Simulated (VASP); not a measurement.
# NiO2 in VASP: notebook

Runs on NiO2. Level: PBE+D3(BJ). Tasks: single point.

Everything below comes from runs of VASP 6.6.1. Logs are shortened: lines on timing, memory, paths and dates and some standing lists are left out, and cuts for length are marked.

## (1) The cell of the first run

The cell holds a slab with vacuum, 6 atoms: a = 2.811 Å, b = 2.811 Å, c = 21.282 Å, α = 90.00°, β = 90.00°, γ = 120.00°.

## (2) Single point, PBE+D3(BJ)

INCAR

```
  PREC = Accurate
  ENCUT = 520
  EDIFF = 1E-6
  ISMEAR = 0
  SIGMA = 0.05
  LREAL = False
  LASPH = True
  NELM = 120
  ALGO = Normal
  ISIF = 2
  LWAVE = False
  LCHARG = False
  LDIPOL = True
  IDIPOL = 3
  DIPOL = 0.5 0.5 0.366
  GGA = PE
  IVDW = 12
  NBANDS = 31
  GGA_COMPAT = False
  NELMDL = -8
```

KPOINTS

```
Automatic mesh
0
Gamma
  12 12 1
```

POSCAR

```
NiO2
1.0
    2.8111734025      0.0000000000      0.0000000000
   -1.4055867013      2.4345350049      0.0000000000
    0.0000000000      0.0000000000     21.2823653132
O Ni
4 2
Direct
    0.9966341165      0.9932682330      0.2114426632
    0.6632971767      0.3265943535      0.3003041515
    0.6632971767      0.3265943535      0.4318684752
    0.3299602370     -0.3400795260      0.5207299635
    0.3299656466      0.6599312932      0.2558734073
   -0.0033712931     -0.0067425862      0.4762992194
```

Potentials or basis: VASP PAW PBE potentials, release 64 (O, Ni).

On the command line:

```
> cat potpaw_PBE.64/O/POTCAR potpaw_PBE.64/Ni/POTCAR > POTCAR
> mpirun -np 1 vasp_std > vasp.out
```

OUTCAR:

```text
PREC = Accurate
   ENCUT = 520
   EDIFF = 1E-6
   ISMEAR = 0
   LREAL = False
   LASPH = True
   NELM = 120
   ISIF = 2
   GGA = PE
   IVDW = 12
   NELMDL = -8
 IVDW          = 12

 ion  position               nearest neighbor table
   1  0.997  0.993  0.211-   5 1.88   5 1.88   5 1.88
   2  0.663  0.327  0.300-   5 1.88   5 1.88   5 1.88
   3  0.663  0.327  0.432-   6 1.88   6 1.88   6 1.88
   4  0.330  0.660  0.521-   6 1.88   6 1.88   6 1.88
   5  0.330  0.660  0.256-   1 1.88   2 1.88   1 1.88   1 1.88   2 1.88   2 1.88
   6  0.997  0.993  0.476-   4 1.88   3 1.88   4 1.88   4 1.88   3 1.88   3 1.88

  LATTYP: Found a hexagonal cell.
 ALAT       =     2.8111734025
 C/A-ratio  =     7.5706341324

  Lattice vectors:

 A1 = (   2.8111734025,   0.0000000000,   0.0000000000)
 A2 = (  -1.4055867013,   2.4345350049,   0.0000000000)
 A3 = (   0.0000000000,   0.0000000000,  21.2823653132)

Analysis of symmetry for initial positions (statically):
=====================================================================
 Subroutine PRICEL returns:
 Original cell was already a primitive cell.

 Routine SETGRP: Setting up the symmetry group for a
 hexagonal supercell.

 Subroutine GETGRP returns: Found  4 space group operations
 (whereof  2 operations were pure point group operations)
 out of a pool of 24 trial point group operations.

The static configuration has the point symmetry C_1h.
 The point group associated with its full space group is C_2h.

Analysis of symmetry for dynamics (positions and initial velocities):
=====================================================================
 Subroutine PRICEL returns:
 Original cell was already a primitive cell.

 Routine SETGRP: Setting up the symmetry group for a
 hexagonal supercell.

 Subroutine GETGRP returns: Found  4 space group operations
 (whereof  2 operations were pure point group operations)
 out of a pool of 24 trial point group operations.

The dynamic configuration has the point symmetry C_1h.
 The point group associated with its full space group is C_2h.

 Subroutine INISYM returns: Found  4 space group operations
 (whereof  2 operations are pure point group operations),
 and found     1 'primitive' translations

----------------------------------------------------------------------------------------

                                     Primitive cell

  volume of cell :     145.6544

  direct lattice vectors                    reciprocal lattice vectors
     2.811173403  0.000000000  0.000000000     0.355723343  0.205378029  0.000000000
    -1.405586701  2.434535005  0.000000000     0.000000000  0.410756057  0.000000000
     0.000000000  0.000000000 21.282365313     0.000000000  0.000000000  0.046987258

  length of vectors
     2.811173403  2.811162511 21.282365313     0.410754466  0.410756057  0.046987258

  position of ions in fractional coordinates (direct lattice)
     0.996634116  0.993268233  0.211442663
     0.663297177  0.326594353  0.300304152
     0.663297177  0.326594353  0.431868475
     0.329960237  0.659920474  0.520729964
     0.329965647  0.659931293  0.255873407
     0.996628707  0.993257414  0.476299219

  ion indices of the primitive-cell ions
   primitive index   ion index
                 1           1
                 2           2
                 3           3
                 4           4
                 5           5
                 6           6

----------------------------------------------------------------------------------------

 KPOINTS: Automatic mesh

Automatic generation of k-mesh.
 Grid dimensions read from file:
 generate k-points for:   12   12    1

 Generating k-lattice:

  Cartesian coordinates                     Fractional coordinates (reciprocal lattice)
     0.029643612  0.017114836  0.000000000     0.083333333 -0.000000000  0.000000000
     0.000000000  0.034229671  0.000000000     0.000000000  0.083333333  0.000000000
     0.000000000  0.000000000  0.046987258     0.000000000  0.000000000  1.000000000

  Length of vectors
     0.034229539  0.034229671  0.046987258

  Shift w.r.t. Gamma in fractional coordinates (k-lattice)
     0.000000000  0.000000000  0.000000000

 Subroutine IBZKPT returns following result:
 ===========================================

 Found     43 irreducible k-points:

 Following reciprocal coordinates:
            Coordinates               Weight
  0.000000  0.000000  0.000000      1.000000
  0.083333  0.000000  0.000000      4.000000
  0.000000  0.083333  0.000000      2.000000
  0.166667  0.000000  0.000000      4.000000
  0.000000  0.166667  0.000000      2.000000
  0.250000  0.000000  0.000000      4.000000
[... 16 lines left out ...]
 -0.083333  0.416667  0.000000      4.000000
 -0.416667  0.333333  0.000000      4.000000
 [... further k-points ...]
   k-points           NKPTS =     43   k-points in BZ     NKDIM =     43   number of bands    NBANDS=     31
   number of dos      NEDOS =    301   number of ions     NIONS =      6
   total plane-waves  NPLWV =  92160
   dimension x,y,z NGX =    24 NGY =   24 NGZ =  160
   dimension x,y,z NGXF=    48 NGYF=   48 NGZF=  320
   ions per type =               4   2
   NGX,Y,Z   is equivalent  to a cutoff of  14.19, 14.19, 12.50 a.u.
   NGXF,Y,Z  is equivalent  to a cutoff of  28.39, 28.39, 25.00 a.u.
 SYSTEM =  unknown system
   PREC   = accura    normal or accurate (medium, high low for compatibility)
   ISTART =      0    job   : 0-new  1-cont  2-samecut
   ICHARG =      2    charge: 1-file 2-atom 10-const
   ISPIN  =      1    spin polarized calculation?
   LNONCOLLINEAR =      F non collinear calculations
   LSORBIT =      F    spin-orbit coupling
   LASPH  =      T    aspherical Exc in radial PAW
   ENCUT  =  520.0 eV  38.22 Ry    6.18 a.u.   5.23  5.23 39.57*2*pi/ulx,y,z
   NELM   =    120;   NELMIN=  2; NELMDL= -8     # of ELM steps
   EDIFF  = 0.1E-05   stopping-criterion for ELM
   LREAL  =      F    real-space projection
   EDIFFG = 0.1E-04   stopping-criterion for IOM
   NSW    =      0    number of steps for IOM
   IBRION =     -1    ionic relax: 0-MD 1-quasi-New 2-CG
   NFREE  =      0    steps in history (QN), initial steepest desc. (CG)
   ISIF   =      2    stress and relaxation
   ISYM   =      2    0-nonsym 1-usesym 2-fastsym
   POTIM  = 0.5000    time-step for ionic-motion
   TEBEG  =    0.0;   TEEND  =   0.0 temperature during run
   PSTRESS=    0.0 pullay stress
   NELECT =      44.0000    total number of electrons
   NUPDOWN=      -1.0000    fix difference up-down
   EMIN   =  10.00;   EMAX   =-10.00  energy-range for DOS
   EFERMI =   0.00;   METHOD = LEGACY
   ISMEAR =     0;   SIGMA  =   0.05  broadening in eV -4-tet -1-fermi 0-gaus
   EFERMI_NEDOS =   21; number of points for ismear=-14 and -15
   IALGO  =     38    algorithm
   IMIX   =      4    mixing-type and parameters
     AMIX     =   0.40;   BMIX     =  1.00
     AMIX_MAG =   1.60;   BMIX_MAG =  1.00
  volume/ion in A,a.u.               =      24.28       163.82
  Fermi-wavevector in a.u.,A,eV,Ry     =   1.098461  2.075790 16.417007  1.206616
  Thomas-Fermi vector in A             =   2.234839
   LORBIT       =      0    0 simple, 1 ext, 2 COOP (PROOUT), +10 PAW based schemes
   GGA     = PE    functional components
   LHFCALC =     F    Hartree Fock is set to
   AEXX    =    0.0000 exact exchange contribution
   IVDW    =    12    specifies the selected vdW correction
   LEPSILON=     F    determine dielectric tensor
   LRPA    =     F    only Hartree local field effects (RPA)
 non-spin polarized calculation
 Gauss-broadening in eV      SIGMA  =   0.05
  energy-cutoff  :      520.00
  volume of cell :      145.65
 maximum number of plane-waves:      3964
 NGX is ok and might be reduce to    24
   NGX = 11   NGY = 11   NGZ = 79

 dipolmoment           0.000000      0.000000     -0.000001 electrons x Angstroem

 number of electron      44.0000006 magnetization

 dipolmoment           0.000000      0.000000      0.000003 electrons x Angstroem

 Free energy of the ion-electron system (eV)
  ---------------------------------------------------
  ext. energy  EPLUGINS =         0.00000000
  ---------------------------------------------------
  free energy    TOTEN  =       -34.90506143 eV

  energy without entropy =      -34.90506143  energy(sigma->0) =      -34.90506143

 E-fermi :  -3.1865     XC(G=0):  -5.0641

 val. band max:       -3.4216380425   @ k =  -0.1667   0.0833   0.0000
 cond. band min:      -2.3650910611   @ k =   0.2500   0.0000   0.0000
 fundamental gap:      1.0565469814
 Fermi energy:        -3.1864750107

 k-point     1 :       0.0000    0.0000    0.0000
  band No.  band energies     occupation
      1     -22.8581      2.00000
      2     -22.8036      2.00000
      3     -20.6142      2.00000
      4     -20.5192      2.00000
      5      -8.8924      2.00000
      6      -8.7777      2.00000
[... 23 lines left out ...]
     30       5.4618      0.00000
     31       5.7876      0.00000

 k-point     2 :       0.0833    0.0000    0.0000
  band No.  band energies     occupation
      1     -22.7699      2.00000
      2     -22.7154      2.00000
      3     -20.6153      2.00000
      4     -20.5232      2.00000
      5      -8.8752      2.00000
      6      -8.8165      2.00000
[... 23 lines left out ...]
     30       5.6572      0.00000
     31       6.0241      0.00000

 k-point     3 :       0.0000    0.0833    0.0000
  band No.  band energies     occupation
      1     -22.7699      2.00000
      2     -22.7154      2.00000
      3     -20.6153      2.00000
      4     -20.5232      2.00000
      5      -8.8752      2.00000
      6      -8.8165      2.00000
[... 703 lines left out ...]
     30       8.6278      0.00000
     31       9.4510      0.00000

 k-point    24 :      -0.4167    0.3333    0.0000
  band No.  band energies     occupation
      1     -21.4702      2.00000
      2     -21.4177      2.00000
      3     -20.7356      2.00000
      4     -20.6772      2.00000
      5      -9.3958      2.00000
      6      -9.3586      2.00000
[... 23 lines left out ...]
     30       8.6277      0.00000
     31       9.4510      0.00000

 [... further k-points ...]

------------------------ aborting loop because EDIFF is reached ----------------------------------------

 vacuum level on the upper side and lower side of the slab       (xc-potential included)        -0.211        -0.211

 Edisp (eV)   -0.75511

 E8    (eV) :    -0.2702

  FORCE on cell =-STRESS in cart. coord.  units (eV):
  Direction    XX          YY          ZZ          XY          YZ          ZX
  --------------------------------------------------------------------------------------
  -------------------------------------------------------------------------------------
  Total       0.31369     0.31412     0.28167    -0.00000     0.00046    -0.00000
  in kB       3.45052     3.45531     3.09832    -0.00000     0.00502    -0.00000
  external pressure =        3.33 kB  Pullay stress =        0.00 kB

 VOLUME and BASIS-vectors are now :
 -----------------------------------------------------------------------------
  energy-cutoff  :      520.00
  volume of cell :      145.65
      direct lattice vectors                 reciprocal lattice vectors
     2.811173403  0.000000000  0.000000000     0.355723343  0.205378029  0.000000000
    -1.405586701  2.434535005  0.000000000     0.000000000  0.410756057  0.000000000
     0.000000000  0.000000000 21.282365313     0.000000000  0.000000000  0.046987258

 POSITION                                       TOTAL-FORCE (eV/Angst)
 -----------------------------------------------------------------------------------
      1.40559      2.41815      4.50000         0.000000     -0.000162     -0.068304
      1.40559      0.79511      6.39118        -0.000000      0.000076      0.006944
      1.40559      0.79511      9.19118         0.000000     -0.000076     -0.006944
     -0.00000      1.60660     11.08237        -0.000000      0.000162      0.068304
     -0.00000      1.60663      5.44559        -0.000000      0.000338      0.011758
      1.40559      2.41812     10.13677         0.000000     -0.000338     -0.011758
 -----------------------------------------------------------------------------------
    total drift:                                0.000001     -0.000061      0.000402

  FREE ENERGIE OF THE ION-ELECTRON SYSTEM (eV)
  ---------------------------------------------------
  free  energy   TOTEN  =       -35.6601742130 eV

  energy  without entropy=      -35.6601742130  energy(sigma->0) =      -35.66017421

 vacuum level on the upper side and lower side of the slab         4.416         4.416
```

It took 9.1 min on 1 thread of Intel Xeon 8259CL, shared host; peak memory 0.38 GiB.

Results:

```
Free energy                : -35.6602 eV
Largest force              : 0.068 eV/Å
Band gap on the k mesh     : 1.06 eV (least direct gap 1.28 eV)
Dispersion energy per atom : -0.126 eV
```

Forces on the atoms (eV/Å):
```
O    0.000  0.000 -0.068
O    0.000  0.000  0.007
O    0.000  0.000 -0.007
O    0.000  0.000  0.068
Ni   0.000  0.000  0.012
Ni   0.000  0.000 -0.012
```

Caveat: the run has no spin polarisation.

## (3) Single point, PBE+D3(BJ) (layers slid over each other)

INCAR

```
SYSTEM = NiO2
PREC     = Accurate       ! precision mode
ENCUT    = 520            ! plane-wave cutoff, eV
EDIFF    = 1E-6           ! SCF threshold, eV
ISMEAR   = 0              ! smearing method
SIGMA    = 0.05           ! smearing width, eV
LREAL    = .False.        ! projectors in reciprocal space
LASPH    = .True.         ! aspherical terms in the spheres
NELM     = 120            ! most SCF steps
ALGO     = Normal         ! electronic algorithm
ISIF     = 2              ! what is computed and relaxed
LWAVE    = .False.        ! write WAVECAR
LCHARG   = .True.         ! write CHGCAR
LDIPOL   = .True.       
IDIPOL   = 3            
DIPOL    = 0.5 0.5 0.366
GGA      = PE             ! functional
IVDW     = 12             ! dispersion correction
LELF     = .True.         ! ELF
LVHAR    = .True.       
LVACPOTAV= .True.       
NBANDS   = 31             ! bands
GGA_COMPAT= .False.      
NELMDL   = -8
```

KPOINTS

```
regular mesh
0
Gamma
  12 12 1
  0 0 0
```

POSCAR

```
NiO2
1.0
    2.8111734025      0.0000000000      0.0000000000
   -1.4055867013      2.4345350049      0.0000000000
    0.0000000000      0.0000000000     21.2823653132
O Ni
4 2
Direct
    0.9966341165      0.9932682330      0.2114426632
    0.6632971767      0.3265943535      0.3003041515
    0.9966305101      0.9932610202      0.4318684752
    0.6632935703      0.3265871407      0.5207299635
    0.3299656466      0.6599312932      0.2558734073
    0.3299620402      0.6599240804      0.4762992194
```

Potentials or basis: VASP PAW PBE potentials, release 64 (O, Ni).

On the command line:

```
> cat potpaw_PBE.64/O/POTCAR potpaw_PBE.64/Ni/POTCAR > POTCAR
> mpirun -np 1 vasp_std > vasp.out
```

It took 6.1 min on 1 thread of Intel Xeon 8259CL, shared host; peak memory 0.38 GiB.

It converged, with:

* Free energy: -35.6848 eV
* Largest force: 0.070 eV/Å
* Band gap on the k mesh: 1.11 eV (least direct gap 1.34 eV)
* Dispersion energy per atom: -0.126 eV

Forces in eV/Å, atoms in the order of the input:
```
O    0.000  0.000 -0.070
O    0.000  0.000  0.062
O    0.000  0.000 -0.062
O    0.000  0.000  0.070
Ni   0.000  0.000  0.054
Ni   0.000  0.000 -0.054
```

Levels at points of the mesh, in eV from the valence-band top:
| k point | band 20 | band 21 | band 22 | band 23 | band 24 | band 25 |
| --- | --- | --- | --- | --- | --- | --- |
| (0.00, 0.00, 0.00) | -0.94 | -0.25 | -0.10 | 2.28 | 2.28 | 2.29 |
| (0.50, 0.00, 0.00) | -1.54 | -1.01 | -0.97 | 1.63 | 1.63 | 2.16 |
| (0.00, 0.50, 0.00) | -1.54 | -1.01 | -0.97 | 1.63 | 1.63 | 2.16 |

Caveat: the cell differs from its parent crystal (layers slid over each other); the run has no spin polarisation. Spin polarisation is off, so any magnetic state and its effect on volume and gap are missing.

## (4) Single point, PBE+D3(BJ) (layers slid over each other)

INCAR

```
SYSTEM = NiO2
ALGO = Normal
DIPOL = 0.5 0.5 0.366
EDIFF = 1E-6
ENCUT = 520
GGA = PE
GGA_COMPAT = .FALSE.
IDIPOL = 3
ISIF = 2
ISMEAR = 0
IVDW = 12
LASPH = .TRUE.
LCHARG = .FALSE.
LDIPOL = .TRUE.
LREAL = .FALSE.
LWAVE = .FALSE.
NBANDS = 31
NELM = 120
NELMDL = -8
PREC = Accurate
SIGMA = 0.05
```

KPOINTS

```
k-points
0
G
  12 12 1
  0 0 0
```

POSCAR

```
NiO2
1.0
    2.8111734025      0.0000000000      0.0000000000
   -1.4055867013      2.4345350049      0.0000000000
    0.0000000000      0.0000000000     21.2823653132
O Ni
4 2
Direct
    0.9966341165      0.9932682330      0.2114426632
    0.6632971767      0.3265943535      0.3003041515
    1.3299638434      0.6599276868      0.4318684752
    0.9966269037     -0.0067461926      0.5207299635
    0.3299656466      0.6599312932      0.2558734073
    0.6632953735      0.3265907471      0.4762992194
```

On the command line:

```
> cat potpaw_PBE.64/O/POTCAR potpaw_PBE.64/Ni/POTCAR > POTCAR
> mpirun -np 1 vasp_std > vasp.out
```

It took 6 min on 1 thread of Intel Xeon 8259CL, shared host; peak memory 0.38 GiB.

Results (log left out):

* Free energy: -35.6849 eV
* Largest force: 0.069 eV/Å
* Band gap on the k mesh: 1.12 eV (least direct gap 1.35 eV)
* Dispersion energy per atom: -0.126 eV

Forces on the atoms (eV/Å):
```
O    0.000  0.000 -0.069
O    0.000  0.000  0.056
O    0.000  0.000 -0.056
O    0.000  0.000  0.069
Ni   0.000  0.000  0.055
Ni   0.000  0.000 -0.055
```

Levels at points of the mesh, in eV from the valence-band top:
| k point | band 20 | band 21 | band 22 | band 23 | band 24 | band 25 |
| --- | --- | --- | --- | --- | --- | --- |
| (0.00, 0.00, 0.00) | -0.93 | -0.24 | -0.10 | 2.29 | 2.29 | 2.30 |
| (0.50, 0.00, 0.00) | -1.56 | -1.00 | -0.97 | 1.58 | 1.70 | 2.17 |
| (0.00, 0.50, 0.00) | -1.56 | -1.00 | -0.97 | 1.58 | 1.70 | 2.17 |

Caveat: the cell differs from its parent crystal (layers slid over each other); the run has no spin polarisation.

## (5) Overview

| cell | gap on the mesh (eV) | largest force (eV/Å) |
| --- | --- | --- |
| as given, atomic positions A | 1.06 | 0.07 |
| as given, atomic positions B | 1.11 | 0.07 |
| as given, atomic positions C | 1.12 | 0.07 |

Alike in all rows: task single point; level PBE+D3(BJ); potentials or basis VASP PAW PBE potentials, release 64 (O, Ni); no spin polarisation; k mesh 12 × 12 × 1; cutoff (eV) 520; smearing gaussian 0.05 eV.

Caveats: the run has no spin polarisation.

Absolute energies hang on the potentials; compare differences alone.
